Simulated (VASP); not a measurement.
# FeNi (P4/mmm) in VASP: notebook

The runs below take FeNi through single point, with PBEsol.

Everything below comes from runs of VASP 6.6.1. Logs are shortened: lines on timing, memory, paths and dates and some standing lists are left out, and cuts for length are marked.

**1. The cell of the first run**

It takes space group P4/mmm (No. 123, tetragonal). Conventional cell: a = 2.604 Å, b = 2.604 Å, c = 3.388 Å, α = 90.00°, β = 90.00°, γ = 90.00°. Within 3.4 Å of Fe (site symmetry 4/mmm) lie 8 Ni at 2.50 Å and 6 Fe at 2.60 to 3.39 Å. Within 3.4 Å of Ni (site symmetry 4/mmm) lie 8 Fe at 2.50 Å and 6 Ni at 2.60 to 3.39 Å.

**2. Single point, PBEsol, collinear spin, ferromagnetic start**

The input, INCAR:

```
SYSTEM = FeNi
ALGO     = Normal         ! electronic algorithm
EDIFF    = 1E-6           ! SCF threshold, eV
ENCUT    = 520            ! plane-wave cutoff, eV
GGA      = PS             ! functional
ISIF     = 2              ! what is computed and relaxed
ISMEAR   = 0              ! smearing method
ISPIN    = 2              ! spin polarisation
LASPH    = .True.         ! aspherical terms in the spheres
LCHARG   = .True.         ! write CHGCAR
LELF     = .True.         ! ELF
LMAXMIX  = 4              ! l up to which the mixer works
LORBIT   = 11             ! projections on sites
LREAL    = .False.        ! projectors in reciprocal space
LVHAR    = .True.       
LWAVE    = .False.        ! write WAVECAR
MAGMOM   = 2.97 0.78      ! initial moments
NBANDS   = 20             ! bands
NELM     = 150            ! most SCF steps
PREC     = Accurate       ! precision mode
SIGMA    = 0.15           ! smearing width, eV
```

The input, KPOINTS:

```
k-points
0
Gamma
  20 20 14
  0 0 0
```

The input, POSCAR:

```
FeNi
1.0
    2.6043893696      0.0000000000      0.0000000000
    0.0000000000      2.6043893696      0.0000000000
    0.0000000000      0.0000000000      3.3883177671
Fe Ni
1 1
Direct
    0.0000000000      0.0000000000      0.0000000000
    0.5000000000      0.5000000000      0.5000000000
```

Potentials or basis: VASP PAW PBE potentials, release 64 (Fe, Ni).

Started as:

```console
$ cat potpaw_PBE.64/Fe/POTCAR potpaw_PBE.64/Ni/POTCAR > POTCAR
$ mpirun -np 1 vasp_std > vasp.out
```

OUTCAR:

```text
SYSTEM = FeNi
   EDIFF = 1E-6
   ENCUT = 520
   GGA = PS
   ISIF = 2
   ISMEAR = 0
   ISPIN = 2
   LASPH = .True.
   LORBIT = 11
   LREAL = .False.
   NELM = 150
   PREC = Accurate

 ion  position               nearest neighbor table
   1  0.000  0.000  0.000-   2 2.50   2 2.50   2 2.50   2 2.50   2 2.50   2 2.50   2 2.50   2 2.50

   2  0.500  0.500  0.500-   1 2.50   1 2.50   1 2.50   1 2.50   1 2.50   1 2.50   1 2.50   1 2.50

  LATTYP: Found a simple tetragonal cell.
 ALAT       =     2.6043893696
 C/A-ratio  =     1.3010027635

  Lattice vectors:

 A1 = (   2.6043893696,   0.0000000000,   0.0000000000)
 A2 = (   0.0000000000,   2.6043893696,   0.0000000000)
 A3 = (   0.0000000000,   0.0000000000,   3.3883177671)

Analysis of symmetry for initial positions (statically):
=====================================================================
 Subroutine PRICEL returns:
 Original cell was already a primitive cell.

 Routine SETGRP: Setting up the symmetry group for a
 simple tetragonal supercell.

 Subroutine GETGRP returns: Found 16 space group operations
 (whereof 16 operations were pure point group operations)
 out of a pool of 16 trial point group operations.

The static configuration has the point symmetry D_4h.

Analysis of symmetry for dynamics (positions and initial velocities):
=====================================================================
 Subroutine PRICEL returns:
 Original cell was already a primitive cell.

 Routine SETGRP: Setting up the symmetry group for a
 simple tetragonal supercell.

 Subroutine GETGRP returns: Found 16 space group operations
 (whereof 16 operations were pure point group operations)
 out of a pool of 16 trial point group operations.

The dynamic configuration has the point symmetry D_4h.

Analysis of structural, dynamic, and magnetic symmetry:
=====================================================================
 Subroutine PRICEL returns:
 Original cell was already a primitive cell.

 Routine SETGRP: Setting up the symmetry group for a
 simple tetragonal supercell.

 Subroutine GETGRP returns: Found 16 space group operations
 (whereof 16 operations were pure point group operations)
 out of a pool of 16 trial point group operations.

The overall configuration has the point symmetry D_4h.

 Subroutine INISYM returns: Found 16 space group operations
 (whereof 16 operations are pure point group operations),
 and found     1 'primitive' translations

----------------------------------------------------------------------------------------

                                     Primitive cell

  volume of cell :      22.9824

  direct lattice vectors                    reciprocal lattice vectors
     2.604389370  0.000000000  0.000000000     0.383967164  0.000000000  0.000000000
     0.000000000  2.604389370  0.000000000     0.000000000  0.383967164  0.000000000
     0.000000000  0.000000000  3.388317767     0.000000000  0.000000000  0.295131705

  length of vectors
     2.604389370  2.604389370  3.388317767     0.383967164  0.383967164  0.295131705

  position of ions in fractional coordinates (direct lattice)
     0.000000000  0.000000000  0.000000000
     0.500000000  0.500000000  0.500000000

  ion indices of the primitive-cell ions
   primitive index   ion index
                 1           1
                 2           2

----------------------------------------------------------------------------------------

 KPOINTS: k-points

Automatic generation of k-mesh.
 Grid dimensions read from file:
 generate k-points for:   20   20   14

 Generating k-lattice:

  Cartesian coordinates                     Fractional coordinates (reciprocal lattice)
     0.019198358  0.000000000  0.000000000     0.050000000  0.000000000  0.000000000
     0.000000000  0.019198358  0.000000000     0.000000000  0.050000000  0.000000000
     0.000000000  0.000000000  0.021080836     0.000000000  0.000000000  0.071428571

  Length of vectors
     0.019198358  0.019198358  0.021080836

  Shift w.r.t. Gamma in fractional coordinates (k-lattice)
     0.000000000  0.000000000  0.000000000

 Subroutine IBZKPT returns following result:
 ===========================================

 Found    528 irreducible k-points:

 Following reciprocal coordinates:
            Coordinates               Weight
  0.000000  0.000000  0.000000      1.000000
  0.050000  0.000000  0.000000      4.000000
  0.100000  0.000000  0.000000      4.000000
  0.150000  0.000000  0.000000      4.000000
  0.200000  0.000000  0.000000      4.000000
  0.250000  0.000000  0.000000      4.000000
[... 16 lines left out ...]
  0.150000  0.100000  0.000000      8.000000
  0.200000  0.100000  0.000000      8.000000
 [... further k-points ...]
   k-points           NKPTS =    528   k-points in BZ     NKDIM =    528   number of bands    NBANDS=     20
   number of dos      NEDOS =    301   number of ions     NIONS =      2
   total plane-waves  NPLWV =  11200
   dimension x,y,z NGX =    20 NGY =   20 NGZ =   28
   dimension x,y,z NGXF=    40 NGYF=   40 NGZF=   56
   ions per type =               1   1
   NGX,Y,Z   is equivalent  to a cutoff of  12.77, 12.77, 13.74 a.u.
   NGXF,Y,Z  is equivalent  to a cutoff of  25.53, 25.53, 27.48 a.u.
 SYSTEM =  FeNi
   PREC   = accura    normal or accurate (medium, high low for compatibility)
   ISTART =      0    job   : 0-new  1-cont  2-samecut
   ICHARG =      2    charge: 1-file 2-atom 10-const
   ISPIN  =      2    spin polarized calculation?
   LNONCOLLINEAR =      F non collinear calculations
   LSORBIT =      F    spin-orbit coupling
   LASPH  =      T    aspherical Exc in radial PAW
   ENCUT  =  520.0 eV  38.22 Ry    6.18 a.u.   4.84  4.84  6.30*2*pi/ulx,y,z
   NELM   =    150;   NELMIN=  2; NELMDL= -5     # of ELM steps
   EDIFF  = 0.1E-05   stopping-criterion for ELM
   LREAL  =      F    real-space projection
   EDIFFG = 0.1E-04   stopping-criterion for IOM
   NSW    =      0    number of steps for IOM
   IBRION =     -1    ionic relax: 0-MD 1-quasi-New 2-CG
   NFREE  =      0    steps in history (QN), initial steepest desc. (CG)
   ISIF   =      2    stress and relaxation
   ISYM   =      2    0-nonsym 1-usesym 2-fastsym
   POTIM  = 0.5000    time-step for ionic-motion
   TEBEG  =    0.0;   TEEND  =   0.0 temperature during run
   PSTRESS=    0.0 pullay stress
   NELECT =      18.0000    total number of electrons
   NUPDOWN=      -1.0000    fix difference up-down
   EMIN   =  10.00;   EMAX   =-10.00  energy-range for DOS
   EFERMI =   0.00;   METHOD = LEGACY
   ISMEAR =     0;   SIGMA  =   0.15  broadening in eV -4-tet -1-fermi 0-gaus
   EFERMI_NEDOS =   21; number of points for ismear=-14 and -15
   IALGO  =     38    algorithm
   IMIX   =      4    mixing-type and parameters
     AMIX     =   0.40;   BMIX     =  1.00
     AMIX_MAG =   1.60;   BMIX_MAG =  1.00
  volume/ion in A,a.u.               =      11.49        77.55
  Fermi-wavevector in a.u.,A,eV,Ry     =   1.509039  2.851669 30.983152  2.277197
  Thomas-Fermi vector in A             =   2.619414
   LORBIT       =     11    0 simple, 1 ext, 2 COOP (PROOUT), +10 PAW based schemes
   GGA     = PS    functional components
   LHFCALC =     F    Hartree Fock is set to
   AEXX    =    0.0000 exact exchange contribution
   IVDW    =     0    specifies the selected vdW correction
   LEPSILON=     F    determine dielectric tensor
   LRPA    =     F    only Hartree local field effects (RPA)
 spin polarized calculation
 Gauss-broadening in eV      SIGMA  =   0.15
  energy-cutoff  :      520.00
  volume of cell :       22.98
 maximum number of plane-waves:       644
 NGX is ok and might be reduce to    20

 number of electron      18.0000004 magnetization       3.3634340

 Free energy of the ion-electron system (eV)
  ---------------------------------------------------
  ext. energy  EPLUGINS =         0.00000000
  ---------------------------------------------------
  free energy    TOTEN  =       -15.06706345 eV

  energy without entropy =      -15.04913772  energy(sigma->0) =      -15.05810058

 E-fermi :   7.2795     XC(G=0): -13.1576

 val. band max:        7.2775669780   @ k =   0.3500   0.1500   0.2857
 cond. band min:       7.2799584958   @ k =   0.3000   0.3000   0.2143
 fundamental gap:      0.0023915178
 Fermi energy:         7.2794776743

 spin component 1

 k-point     1 :       0.0000    0.0000    0.0000
  band No.  band energies     occupation
      1      -1.5982      1.00000
      2       2.2314      1.00000
      3       2.7468      1.00000
      4       4.4994      1.00000
      5       4.4994      1.00000
      6       4.9593      1.00000
[... 12 lines left out ...]
     19      33.3668      0.00000
     20      33.3668      0.00000
[... 507 lines left out ...]
 k-point    24 :       0.2000    0.1000    0.0000
  band No.  band energies     occupation
      1      -0.4370      1.00000
      2       2.7520      1.00000
      3       3.1672      1.00000
      4       4.1572      1.00000
      5       4.8743      1.00000
      6       5.0924      1.00000
[... 12 lines left out ...]
     19      30.9509      0.00000
     20      31.0816      0.00000

 [... further k-points ...]

 spin component 2

 k-point     1 :       0.0000    0.0000    0.0000
  band No.  band energies     occupation
      1      -1.4407      1.00000
      2       3.4249      1.00000
      3       3.9504      1.00000
      4       5.7627      1.00000
      5       5.7627      1.00000
      6       6.5389      1.00000
[... 12 lines left out ...]
     19      33.5515      0.00000
     20      33.5515      0.00000
[... 507 lines left out ...]
 k-point    24 :       0.2000    0.1000    0.0000
  band No.  band energies     occupation
      1      -0.2696      1.00000
      2       3.9709      1.00000
      3       4.3238      1.00000
      4       5.3926      1.00000
      5       5.8886      1.00000
      6       6.2323      1.00000
[... 12 lines left out ...]
     19      31.1658      0.00000
     20      31.4198      0.00000

 [... further k-points ...]

------------------------ aborting loop because EDIFF is reached ----------------------------------------

  FORCE on cell =-STRESS in cart. coord.  units (eV):
  Direction    XX          YY          ZZ          XY          YZ          ZX
  --------------------------------------------------------------------------------------
  -------------------------------------------------------------------------------------
  Total       -1.9762163     -1.9762163     -0.6129469      0.0000000      0.0000000     -0.0000000
  in kB     -137.7682366   -137.7682366    -42.7304506      0.0000000      0.0000000     -0.0000000
  external PRESSURE =    -106.0889746 kB  Pullay stress =       0.0000000 kB

 VOLUME and BASIS-vectors are now :
 -----------------------------------------------------------------------------
  energy-cutoff  :      520.00
  volume of cell :       22.98
      direct lattice vectors                 reciprocal lattice vectors
     2.604389370  0.000000000  0.000000000     0.383967164  0.000000000  0.000000000
     0.000000000  2.604389370  0.000000000     0.000000000  0.383967164  0.000000000
     0.000000000  0.000000000  3.388317767     0.000000000  0.000000000  0.295131705

 POSITION                                       TOTAL-FORCE (eV/Angst)
 -----------------------------------------------------------------------------------
      0.00000      0.00000      0.00000         0.000000      0.000000      0.000000
      1.30219      1.30219      1.69416         0.000000      0.000000      0.000000
 -----------------------------------------------------------------------------------
    total drift:                               -0.000000      0.000000      0.000000

  FREE ENERGIE OF THE ION-ELECTRON SYSTEM (eV)
  ---------------------------------------------------
  free  energy   TOTEN  =       -15.0670634475 eV

  energy  without entropy=      -15.0491377184  energy(sigma->0) =      -15.05810058

 total charge

# of ion       s       p       d       tot
------------------------------------------
    1        0.466   0.492   6.164   7.122
    2        0.514   0.518   8.303   9.335
--------------------------------------------------
tot          0.980   1.010  14.467  16.457

 magnetization (x)

# of ion       s       p       d       tot
------------------------------------------
    1        0.001  -0.019   2.697   2.679
    2       -0.025  -0.056   0.765   0.684
--------------------------------------------------
tot         -0.024  -0.075   3.462   3.363
```

Run time: 7.9 min. Hardware: 1 thread of Intel Xeon 8481C, shared host; peak memory 0.46 GiB.

Results:

```yaml
Free_energy: -15.0671 eV
Pressure: -10.6 GPa
Net_moment: 3.36 μB per cell
Site_moments: Fe +2.68; Ni +0.68 μB
Valence_electrons_inside_the_program's_atomic_spheres: Fe 7.12; Ni 9.34
```

Levels at points of the mesh, in eV from the Fermi level:
Spin up:
```tsv
k point	band 7	band 8	band 9	band 10	band 11	band 12	band 13	band 14	band 15	band 16
(0.00, 0.00, 0.00)	-1.84	-1.45	-0.82	-0.57	-0.57	3.57	10.41	12.85	12.85	17.93
(0.50, 0.00, 0.00)	-2.21	-1.97	-1.65	-1.63	0.25	0.81	11.99	12.04	13.16	13.94
(0.50, 0.50, 0.00)	-0.91	-0.52	-0.45	-0.45	1.63	1.63	8.04	8.43	14.47	14.86
(0.00, 0.00, 0.50)	-1.91	-1.86	-1.86	-1.84	-1.37	-1.31	17.54	17.54	17.94	17.94
(0.50, 0.00, 0.50)	-1.06	-0.84	-0.71	-0.63	-0.46	-0.37	5.40	5.84	20.48	20.50
(0.50, 0.50, 0.50)	-1.71	-1.63	-1.03	-0.51	7.44	7.44	7.44	7.44	8.96	9.23
```
Spin down:
| k point | band 4 | band 5 | band 6 | band 7 | band 8 | band 9 | band 10 | band 11 |
| --- | --- | --- | --- | --- | --- | --- | --- | --- |
| (0.00, 0.00, 0.00) | -1.52 | -1.52 | -0.74 | -0.57 | 0.54 | 1.56 | 1.56 | 1.79 |
| (0.50, 0.00, 0.00) | -2.18 | -1.34 | -1.15 | -0.91 | -0.90 | 0.57 | 1.02 | 1.09 |
| (0.50, 0.50, 0.00) | -3.19 | 0.05 | 0.56 | 1.47 | 1.47 | 1.54 | 1.77 | 1.77 |
| (0.00, 0.00, 0.50) | -1.48 | -1.14 | -1.14 | -1.07 | -0.62 | 0.61 | 0.61 | 0.67 |
| (0.50, 0.00, 0.50) | -1.59 | -1.38 | -0.38 | -0.27 | -0.21 | 0.26 | 1.43 | 1.55 |
| (0.50, 0.50, 0.50) | -2.35 | -1.69 | -1.69 | -0.75 | 0.05 | 1.23 | 2.13 | 8.00 |

Caveat: the stress differs along the axes, from -14 to -4 GPa; the PAW data sets were made with another functional, which shifts forces and pressure a little.

**3. Single point, PBEsol, collinear spin, ferromagnetic start**

The input, INCAR:

```
SYSTEM = FeNi
  ALGO = Fast
  EDIFF = 1E-6
  ENCUT = 520
  GGA = PS
  ISIF = 2
  ISMEAR = 0
  ISPIN = 2
  LASPH = .True.
  LCHARG = .False.
  LMAXMIX = 4
  LORBIT = 11
  LREAL = .False.
  LWAVE = .False.
  MAGMOM = 2.97 0.78
  NBANDS = 20
  NELM = 150
  PREC = Accurate
  SIGMA = 0.15
```

KPOINTS is that of step 2.

The input, POSCAR:

```
FeNi
1.0
    2.5677029425      0.0000000000      0.0000000000
    0.0000000000      2.5677029425      0.0000000000
    0.0000000000      0.0000000000      3.4858316077
Fe Ni
1 1
Direct
    0.0000000000      0.0000000000      0.0000000000
    0.5000000000      0.5000000000      0.5000000000
```

Potentials or basis: VASP PAW PBE potentials, release 64 (Fe, Ni).

Started as:

```console
$ cat potpaw_PBE.64/Fe/POTCAR potpaw_PBE.64/Ni/POTCAR > POTCAR
$ mpirun -np 1 vasp_std > vasp.out
```

Run time: 5.9 min. Hardware: 1 thread of Intel Xeon 8481C, shared host; peak memory 0.46 GiB.

The run converged. Its results:

| Property | Result |
| --- | --- |
| Free energy | -15.0987 eV |
| Pressure | -11.3 GPa |
| Net moment | 3.32 μB per cell |
| Site moments | Fe +2.66; Ni +0.65 μB |
| Valence electrons inside the program's atomic spheres | Fe 7.13; Ni 9.33 |

Stress tensor (GPa, compression positive):
```
-13.26   0.00   0.00
  0.00 -13.26   0.00
  0.00   0.00  -7.41
```

Levels at points of the mesh, in eV from the Fermi level:
Spin up:
```csv
k point,band 9,band 10,band 11,band 12,band 13,band 14
"(0.00, 0.00, 0.00)",-0.76,-0.52,-0.52,2.91,9.71,13.56
"(0.50, 0.00, 0.00)",-1.56,-1.52,0.47,1.02,11.58,11.60
"(0.50, 0.50, 0.00)",-0.46,-0.34,1.99,1.99,8.44,8.85
"(0.00, 0.00, 0.50)",-1.73,-1.73,-1.25,-1.15,17.98,17.98
"(0.50, 0.00, 0.50)",-0.71,-0.63,-0.41,-0.33,5.42,5.89
"(0.50, 0.50, 0.50)",-0.86,-0.34,7.49,7.49,7.51,7.51
```
Spin down:
```
           k point  band 6  band 7  band 8  band 9  band 10  band 11
(0.00, 0.00, 0.00)   -0.71   -0.59    0.46    1.61     1.61     1.90
(0.50, 0.00, 0.00)   -1.24   -0.90   -0.82    0.68     1.12     1.28
(0.50, 0.50, 0.00)    0.62    1.44    1.44    1.63     2.13     2.13
(0.00, 0.00, 0.50)   -1.03   -1.03   -0.50    0.47     0.75     0.75
(0.50, 0.00, 0.50)   -0.40   -0.36   -0.18    0.40     1.42     1.58
(0.50, 0.50, 0.50)   -1.58   -0.76    0.18    1.20     2.27     8.07
```

Caveat: the stress differs along the axes, from -13 to -7 GPa; the PAW data sets were made with another functional, which shifts forces and pressure a little.
